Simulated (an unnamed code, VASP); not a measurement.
Lu: VASP beside the unnamed code

```
CELL_PARAMETERS angstrom
3.44402 0.00000 0.00000
-1.72201 2.98261 0.00000
0.00000 0.00000 5.34822
ATOMIC_POSITIONS crystal
Lu 0.33333 0.66667 0.25000
Lu 0.66667 0.33333 0.75000
```

Alike in both runs: functional PBEsol; k mesh 15 × 15 × 8; occupations gaussian, width 0.1 eV; no spin polarisation.

The unnamed code relaxed the structure, and its values are those at the end. VASP's run is a single point on that final structure, the one shown.

|  | VASP | unnamed code |
| --- | --- | --- |
| version | VASP 6.6.1 | unnamed code |
| potentials or method | VASP PAW PBE potentials, release 64 (Lu) | scalar-relativistic, plane waves, PAW |
| plane-wave cutoff (eV) | 520 | 420 |
| valence electrons in the cell | 50 | 50 |

```csv
,VASP,unnamed code,unnamed code less VASP
gap on the k mesh at the Fermi level (eV),none,none,-
pressure (GPa),0.1,0.0,-0.10
```

VASP's potentials were made for PBE, not for PBEsol. A gap of «none» marks a metal or a gap that the smearing closes.

Spin-orbit coupling is off throughout.

Time and hardware:

|  | VASP | unnamed code |
| --- | --- | --- |
| wall time | not given | 38 s |
| run on | 1 core | 4 threads |
| processor | Intel Xeon 6975P-C (Granite Rapids) | Intel Xeon at 2.5 GHz (Skylake/Cascade Lake) |
| launch command | `mpirun -np 1 vasp_std > vasp.out` | `dft run input.yaml --threads 4 --pin off --max-ram 10240MiB --backend cpu --events-out ev --progress --plain --runs-dir out` |

Each run was timed once on a host shared with other jobs, which can slow it. The unnamed code's time covers its whole relaxation, of 5 steps. The unnamed code was a development build.
